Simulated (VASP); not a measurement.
# Tl (P6/mmm) in VASP: notebook

Runs on Tl. Level: PBE. Tasks: single point.

All numbers are computed with VASP 6.6.1; they aren't measurements. Logs are shortened: lines on timing, memory, paths and dates and some standing lists are left out, and cuts for length are marked.

## 1. The cell of the first run

The structure is hexagonal, space group P6/mmm (No. 191). Conventional cell: a = 5.820 Å, b = 5.820 Å, c = 3.568 Å, α = 90.00°, β = 90.00°, γ = 120.00°. Tl (site symmetry 6/mmm) has 14 Tl at 3.57 to 3.80 Å within 4.7 Å. Tl (site symmetry -6m2) has 11 Tl at 3.36 to 3.80 Å within 4.4 Å.

This isn't the form of Tl at room conditions, which is hcp.

## 2. Single point, PBE

File INCAR:

```
ALGO = Fast
EDIFF = 1E-6
ENCUT = 520
GGA = PE
ISIF = 2
ISMEAR = 0
LASPH = T
LCHARG = F
LREAL = F
LWAVE = F
NBANDS = 26
NELM = 100
PREC = Accurate
SIGMA = 0.1
```

File KPOINTS:

```
k-points
0
Gamma
  6 6 6
```

File POSCAR:

```
Tl
1.0
    5.8199975130      0.0000000000      0.0000000000
   -2.9099987565      5.0402656962      0.0000000000
    0.0000000000      0.0000000000      3.5679115188
Tl
3
Direct
    0.0000000000      0.0000000000      0.0000000000
    0.3333333333      0.6666666667      0.5000000000
    0.6666666667      0.3333333333      0.5000000000
```

Potentials or basis: VASP PAW PBE potentials, release 64 (Tl_d).

Run with:

```bash
> cat potpaw_PBE.64/Tl_d/POTCAR > POTCAR
> mpirun -np 1 vasp_std > vasp.out
```

OUTCAR:

```text
EDIFF = 1E-6
   ENCUT = 520
   GGA = PE
   ISIF = 2
   ISMEAR = 0
   LASPH = T
   LREAL = F
   NELM = 100
   PREC = Accurate

 ion  position               nearest neighbor table
   1  0.000  0.000  0.000-   2 3.80   3 3.80   2 3.80   3 3.80   2 3.80   2 3.80   3 3.80   3 3.80
                             3 3.80   3 3.80   2 3.80   2 3.80
   2  0.333  0.667  0.500-   3 3.36   3 3.36   3 3.36   1 3.80   1 3.80   1 3.80   1 3.80   1 3.80
                             1 3.80
   3  0.667  0.333  0.500-   2 3.36   2 3.36   2 3.36   1 3.80   1 3.80   1 3.80   1 3.80   1 3.80
                             1 3.80

  LATTYP: Found a hexagonal cell.
 ALAT       =     5.8199975130
 C/A-ratio  =     0.6130434783

  Lattice vectors:

 A1 = (   5.8199975130,   0.0000000000,   0.0000000000)
 A2 = (  -2.9099987565,   5.0402656962,   0.0000000000)
 A3 = (   0.0000000000,   0.0000000000,   3.5679115188)

Analysis of symmetry for initial positions (statically):
=====================================================================
 Subroutine PRICEL returns:
 Original cell was already a primitive cell.

 Routine SETGRP: Setting up the symmetry group for a
 hexagonal supercell.

 Subroutine GETGRP returns: Found 24 space group operations
 (whereof 24 operations were pure point group operations)
 out of a pool of 24 trial point group operations.

The static configuration has the point symmetry D_6h.

Analysis of symmetry for dynamics (positions and initial velocities):
=====================================================================
 Subroutine PRICEL returns:
 Original cell was already a primitive cell.

 Routine SETGRP: Setting up the symmetry group for a
 hexagonal supercell.

 Subroutine GETGRP returns: Found 24 space group operations
 (whereof 24 operations were pure point group operations)
 out of a pool of 24 trial point group operations.

The dynamic configuration has the point symmetry D_6h.

 Subroutine INISYM returns: Found 24 space group operations
 (whereof 24 operations are pure point group operations),
 and found     1 'primitive' translations

----------------------------------------------------------------------------------------

                                     Primitive cell

  volume of cell :     104.6623

  direct lattice vectors                    reciprocal lattice vectors
     5.819997513  0.000000000  0.000000000     0.171821379  0.099201120  0.000000000
    -2.909998756  5.040265696  0.000000000     0.000000000  0.198402239  0.000000000
     0.000000000  0.000000000  3.567911519     0.000000000  0.000000000  0.280276009

  length of vectors
     5.819997513  5.819997513  3.567911519     0.198402239  0.198402239  0.280276009

  position of ions in fractional coordinates (direct lattice)
     0.000000000  0.000000000  0.000000000
     0.333333333  0.666666667  0.500000000
     0.666666667  0.333333333  0.500000000

  ion indices of the primitive-cell ions
   primitive index   ion index
                 1           1
                 2           2
                 3           3

----------------------------------------------------------------------------------------

 KPOINTS: k-points

Automatic generation of k-mesh.
 Grid dimensions read from file:
 generate k-points for:    6    6    6

 Generating k-lattice:

  Cartesian coordinates                     Fractional coordinates (reciprocal lattice)
     0.028636897  0.016533520  0.000000000     0.166666667 -0.000000000  0.000000000
     0.000000000  0.033067040  0.000000000     0.000000000  0.166666667  0.000000000
     0.000000000  0.000000000  0.046712668     0.000000000  0.000000000  0.166666667

  Length of vectors
     0.033067040  0.033067040  0.046712668

  Shift w.r.t. Gamma in fractional coordinates (k-lattice)
     0.000000000  0.000000000  0.000000000

 Subroutine IBZKPT returns following result:
 ===========================================

 Found     28 irreducible k-points:

 Following reciprocal coordinates:
            Coordinates               Weight
  0.000000  0.000000  0.000000      1.000000
  0.166667  0.000000  0.000000      6.000000
  0.333333  0.000000  0.000000      6.000000
  0.500000  0.000000  0.000000      3.000000
  0.166667  0.166667  0.000000      6.000000
  0.333333  0.166667  0.000000     12.000000
[... 16 lines left out ...]
  0.166667  0.000000  0.500000      6.000000
  0.333333  0.000000  0.500000      6.000000
 [... further k-points ...]
   k-points           NKPTS =     28   k-points in BZ     NKDIM =     28   number of bands    NBANDS=     26
   number of dos      NEDOS =    301   number of ions     NIONS =      3
   total plane-waves  NPLWV =  64512
   dimension x,y,z NGX =    48 NGY =   48 NGZ =   28
   dimension x,y,z NGXF=    96 NGYF=   96 NGZF=   56
   ions per type =               3
   NGX,Y,Z   is equivalent  to a cutoff of  13.71, 13.71, 13.05 a.u.
   NGXF,Y,Z  is equivalent  to a cutoff of  27.42, 27.42, 26.09 a.u.
 SYSTEM =  unknown system
   PREC   = accura    normal or accurate (medium, high low for compatibility)
   ISTART =      0    job   : 0-new  1-cont  2-samecut
   ICHARG =      2    charge: 1-file 2-atom 10-const
   ISPIN  =      1    spin polarized calculation?
   LNONCOLLINEAR =      F non collinear calculations
   LSORBIT =      F    spin-orbit coupling
   LASPH  =      T    aspherical Exc in radial PAW
   ENCUT  =  520.0 eV  38.22 Ry    6.18 a.u.  10.82 10.82  6.63*2*pi/ulx,y,z
   NELM   =    100;   NELMIN=  2; NELMDL= -5     # of ELM steps
   EDIFF  = 0.1E-05   stopping-criterion for ELM
   LREAL  =      F    real-space projection
   EDIFFG = 0.1E-04   stopping-criterion for IOM
   NSW    =      0    number of steps for IOM
   IBRION =     -1    ionic relax: 0-MD 1-quasi-New 2-CG
   NFREE  =      0    steps in history (QN), initial steepest desc. (CG)
   ISIF   =      2    stress and relaxation
   ISYM   =      2    0-nonsym 1-usesym 2-fastsym
   POTIM  = 0.5000    time-step for ionic-motion
   TEBEG  =    0.0;   TEEND  =   0.0 temperature during run
   PSTRESS=    0.0 pullay stress
   NELECT =      39.0000    total number of electrons
   NUPDOWN=      -1.0000    fix difference up-down
   EMIN   =  10.00;   EMAX   =-10.00  energy-range for DOS
   EFERMI =   0.00;   METHOD = LEGACY
   ISMEAR =     0;   SIGMA  =   0.10  broadening in eV -4-tet -1-fermi 0-gaus
   EFERMI_NEDOS =   21; number of points for ismear=-14 and -15
   IALGO  =     68    algorithm
   IMIX   =      4    mixing-type and parameters
     AMIX     =   0.40;   BMIX     =  1.00
     AMIX_MAG =   1.60;   BMIX_MAG =  1.00
  volume/ion in A,a.u.               =      34.89       235.43
  Fermi-wavevector in a.u.,A,eV,Ry     =   1.178057  2.226205 18.882411  1.387818
  Thomas-Fermi vector in A             =   2.314393
   LORBIT       =      0    0 simple, 1 ext, 2 COOP (PROOUT), +10 PAW based schemes
   GGA     = PE    functional components
   LHFCALC =     F    Hartree Fock is set to
   AEXX    =    0.0000 exact exchange contribution
   IVDW    =     0    specifies the selected vdW correction
   LEPSILON=     F    determine dielectric tensor
   LRPA    =     F    only Hartree local field effects (RPA)
 non-spin polarized calculation
 RMM-DIIS sequential band-by-band and
 Gauss-broadening in eV      SIGMA  =   0.10
  energy-cutoff  :      520.00
  volume of cell :      104.66
 maximum number of plane-waves:      2860
 NGX is ok and might be reduce to    48

 number of electron      39.0000001 magnetization

 Free energy of the ion-electron system (eV)
  ---------------------------------------------------
  ext. energy  EPLUGINS =         0.00000000
  ---------------------------------------------------
  free energy    TOTEN  =        -6.60740169 eV

  energy without entropy =       -6.59741534  energy(sigma->0) =       -6.60240852

 E-fermi :   4.8088     XC(G=0):  -9.2284

 val. band max:        4.7909827449   @ k =   0.0000   0.0000   0.1667
 cond. band min:       4.8178737058   @ k =   0.3333   0.1667   0.3333
 fundamental gap:      0.0268909609
 Fermi energy:         4.8087799639

 k-point     1 :       0.0000    0.0000    0.0000
  band No.  band energies     occupation
      1      -6.9804      2.00000
      2      -6.7515      2.00000
      3      -6.7515      2.00000
      4      -6.7495      2.00000
      5      -6.7489      2.00000
      6      -6.6292      2.00000
[... 18 lines left out ...]
     25      13.5808      0.00000
     26      13.5949      0.00000

 k-point     2 :       0.1667    0.0000    0.0000
  band No.  band energies     occupation
      1      -6.9683      2.00000
      2      -6.8132      2.00000
      3      -6.7911      2.00000
      4      -6.7596      2.00000
      5      -6.7278      2.00000
      6      -6.6543      2.00000
[... 18 lines left out ...]
     25      12.7318      0.00000
     26      13.0460      0.00000

 k-point     3 :       0.3333    0.0000    0.0000
  band No.  band energies     occupation
      1      -6.9423      2.00000
      2      -6.8854      2.00000
      3      -6.8429      2.00000
      4      -6.7876      2.00000
      5      -6.7376      2.00000
      6      -6.6815      2.00000
[... 18 lines left out ...]
     25      11.3162      0.00000
     26      11.9598      0.00000

 k-point     4 :       0.5000    0.0000    0.0000
  band No.  band energies     occupation
      1      -6.9360      2.00000
      2      -6.9074      2.00000
      3      -6.8624      2.00000
      4      -6.8043      2.00000
      5      -6.7418      2.00000
      6      -6.6917      2.00000
[... 18 lines left out ...]
     25      10.7773      0.00000
     26      10.7898      0.00000

 k-point     5 :       0.1667    0.1667    0.0000
  band No.  band energies     occupation
      1      -6.9491      2.00000
      2      -6.8582      2.00000
      3      -6.8519      2.00000
      4      -6.7616      2.00000
      5      -6.7384      2.00000
      6      -6.6688      2.00000
[... 18 lines left out ...]
     25      12.4179      0.00000
     26      12.5759      0.00000

 k-point     6 :       0.3333    0.1667    0.0000
  band No.  band energies     occupation
      1      -6.9338      2.00000
      2      -6.9049      2.00000
      3      -6.8812      2.00000
      4      -6.7793      2.00000
      5      -6.7442      2.00000
      6      -6.6889      2.00000
[... 427 lines left out ...]
 k-point    21 :       0.3333    0.3333    0.3333
  band No.  band energies     occupation
      1      -6.9065      2.00000
      2      -6.8185      2.00000
      3      -6.7790      2.00000
      4      -6.7790      2.00000
      5      -6.7096      2.00000
      6      -6.7096      2.00000
[... 18 lines left out ...]
     25      10.5751      0.00000
     26      10.5751      0.00000

 k-point    22 :       0.0000    0.0000    0.5000
  band No.  band energies     occupation
      1      -6.8845      2.00000
      2      -6.8845      2.00000
      3      -6.7974      2.00000
      4      -6.7974      2.00000
      5      -6.7303      2.00000
      6      -6.7303      2.00000
[... 18 lines left out ...]
     25       7.3121      0.00000
     26       8.6621      0.00000

 k-point    23 :       0.1667    0.0000    0.5000
  band No.  band energies     occupation
      1      -6.8722      2.00000
      2      -6.8560      2.00000
      3      -6.8539      2.00000
      4      -6.8341      2.00000
      5      -6.7157      2.00000
      6      -6.6866      2.00000
[... 18 lines left out ...]
     25       7.9604      0.00000
     26       9.2122      0.00000

 k-point    24 :       0.3333    0.0000    0.5000
  band No.  band energies     occupation
      1      -6.8741      2.00000
      2      -6.8702      2.00000
      3      -6.8416      2.00000
      4      -6.8043      2.00000
      5      -6.7341      2.00000
      6      -6.6998      2.00000
[... 18 lines left out ...]
     25       9.3327      0.00000
     26      10.3767      0.00000

 [... further k-points ...]

------------------------ aborting loop because EDIFF is reached ----------------------------------------

  FORCE on cell =-STRESS in cart. coord.  units (eV):
  Direction    XX          YY          ZZ          XY          YZ          ZX
  --------------------------------------------------------------------------------------
  -------------------------------------------------------------------------------------
  Total       -1.3798500     -1.3798500     -1.2837305      0.0000000      0.0000000      0.0000000
  in kB      -21.1228321    -21.1228321    -19.6514293      0.0000000      0.0000000      0.0000000
  external PRESSURE =     -20.6323645 kB  Pullay stress =       0.0000000 kB

 VOLUME and BASIS-vectors are now :
 -----------------------------------------------------------------------------
  energy-cutoff  :      520.00
  volume of cell :      104.66
      direct lattice vectors                 reciprocal lattice vectors
     5.819997513  0.000000000  0.000000000     0.171821379  0.099201120  0.000000000
    -2.909998756  5.040265696  0.000000000     0.000000000  0.198402239  0.000000000
     0.000000000  0.000000000  3.567911519     0.000000000  0.000000000  0.280276009

 POSITION                                       TOTAL-FORCE (eV/Angst)
 -----------------------------------------------------------------------------------
      0.00000      0.00000      0.00000         0.000000     -0.000000      0.000000
     -0.00000      3.36018      1.78396         0.000000      0.000000      0.000000
      2.91000      1.68009      1.78396        -0.000000     -0.000000     -0.000000
 -----------------------------------------------------------------------------------
    total drift:                               -0.000000      0.000000     -0.000000

  FREE ENERGIE OF THE ION-ELECTRON SYSTEM (eV)
  ---------------------------------------------------
  free  energy   TOTEN  =        -6.6074016891 eV

  energy  without entropy=       -6.5974153442  energy(sigma->0) =       -6.60240852
```

It took 24 s on 1 thread of Intel Xeon 6975P-C (Granite Rapids), shared host; peak memory 0.26 GiB.

What came out:

```yaml
Free_energy: -6.6074 eV
Pressure: -2.1 GPa
Band_gap_on_the_k_mesh: zero (an odd number of electrons rules out a gap without spin polarisation)
```

Stress tensor (GPa, compression positive):
```
-2.11  0.00  0.00
 0.00 -2.11  0.00
 0.00  0.00 -1.97
```

Caveat: spin-orbit coupling is left out, which moves the levels of the heavy elements.

## 3. Single point, PBE

This run uses another cell than the first one, of 31.82 Å³/atom.

File INCAR:

```
SYSTEM = Tl
  PREC = Accurate
  ENCUT = 520
  EDIFF = 1E-7
  ISMEAR = 0
  SIGMA = 0.1
  LREAL = .FALSE.
  LASPH = .TRUE.
  NELM = 80
  ALGO = Fast
  ISIF = 2
  LWAVE = .FALSE.
  LCHARG = .FALSE.
  GGA = PE
  NBANDS = 26
```

File KPOINTS:

```
regular mesh
0
G
  9 9 14
  0 0 0
```

File POSCAR:

```
Tl
1.0
    5.7037797511      0.0000000000      0.0000000000
   -2.8518898756      4.9396181621      0.0000000000
    0.0000000000      0.0000000000      3.3880332228
Tl
3
Direct
    0.0000000000      0.0000000000      0.0000000000
    0.3333333333      0.6666666667      0.5000000000
    0.6666666667      0.3333333333      0.5000000000
```

Potentials or basis: VASP PAW PBE potentials, release 64 (Tl_d).

Run with:

```bash
> cat potpaw_PBE.64/Tl_d/POTCAR > POTCAR
> mpirun -np 1 vasp_std > vasp.out
```

OUTCAR:

```text
SYSTEM = Tl
   PREC = Accurate
   ENCUT = 520
   EDIFF = 1E-7
   ISMEAR = 0
   LREAL = .FALSE.
   LASPH = .TRUE.
   NELM = 80
   ISIF = 2
   GGA = PE

 ion  position               nearest neighbor table
   1  0.000  0.000  0.000-   2 3.70   3 3.70   2 3.70   3 3.70   3 3.70   3 3.70   2 3.70   2 3.70
                             3 3.70   3 3.70   2 3.70   2 3.70
   2  0.333  0.667  0.500-   3 3.29   3 3.29   3 3.29   1 3.70   1 3.70   1 3.70   1 3.70   1 3.70
                             1 3.70
   3  0.667  0.333  0.500-   2 3.29   2 3.29   2 3.29   1 3.70   1 3.70   1 3.70   1 3.70   1 3.70
                             1 3.70

[... 896 lines left out ...]
  --------------------------------------------------------------------------------------
  -------------------------------------------------------------------------------------
  Total       -0.0601054     -0.0601054     -0.0273166      0.0000000      0.0000000      0.0000000
  in kB       -1.0088347     -1.0088347     -0.4584940      0.0000000      0.0000000      0.0000000
  external PRESSURE =      -0.8253878 kB  Pullay stress =       0.0000000 kB

 VOLUME and BASIS-vectors are now :
 -----------------------------------------------------------------------------
  energy-cutoff  :      520.00
  volume of cell :       95.46
      direct lattice vectors                 reciprocal lattice vectors
     5.703779751  0.000000000  0.000000000     0.175322338  0.101222399  0.000000000
    -2.851889876  4.939618162  0.000000000     0.000000000  0.202444798  0.000000000
     0.000000000  0.000000000  3.388033223     0.000000000  0.000000000  0.295156492

 POSITION                                       TOTAL-FORCE (eV/Angst)
 -----------------------------------------------------------------------------------
      0.00000      0.00000      0.00000         0.000000      0.000000      0.000000
     -0.00000      3.29308      1.69402        -0.000000      0.000000      0.000000
      2.85189      1.64654      1.69402         0.000000      0.000000     -0.000000
 -----------------------------------------------------------------------------------
    total drift:                                0.000000      0.000000     -0.000000

  FREE ENERGIE OF THE ION-ELECTRON SYSTEM (eV)
  ---------------------------------------------------
  free  energy   TOTEN  =        -6.6483411799 eV

  energy  without entropy=       -6.6417105969  energy(sigma->0) =       -6.64502589
```

stdout:

```text
POSCAR found type information on POSCAR Tl
 POSCAR found :  1 types and       3 ions
 scaLAPACK will be used
 LDA part: xc-table for (Slater+PW92), standard interpolation
 POSCAR, INCAR and KPOINTS ok, starting setup
 FFT: planning ... GRIDC
 FFT: planning ... GRID_SOFT
 FFT: planning ... GRID
 WAVECAR not read
 entering main loop
```

It took 85 s on 1 thread of Intel Xeon 6975P-C (Granite Rapids), shared host; peak memory 0.33 GiB.

Results:

* Free energy: -6.6483 eV
* Pressure: -0.1 GPa
* Band gap on the k mesh: zero (an odd number of electrons rules out a gap without spin polarisation)

Levels at points of the mesh, in eV from the Fermi level:
```
           k point  band 17  band 18  band 19  band 20  band 21  band 22
(0.00, 0.00, 0.00)    -4.73    -4.47    -0.44    -0.44    -0.31    -0.31
(0.00, 0.00, 0.50)    -5.23    -2.26    -0.15     0.62     1.33     1.51
```

Caveat: spin-orbit coupling is left out, which moves the levels of the heavy elements.

(Part 1 of 2 ends here.)

The gap in the log of VASP goes by the Fermi energy; the results here count the filled bands.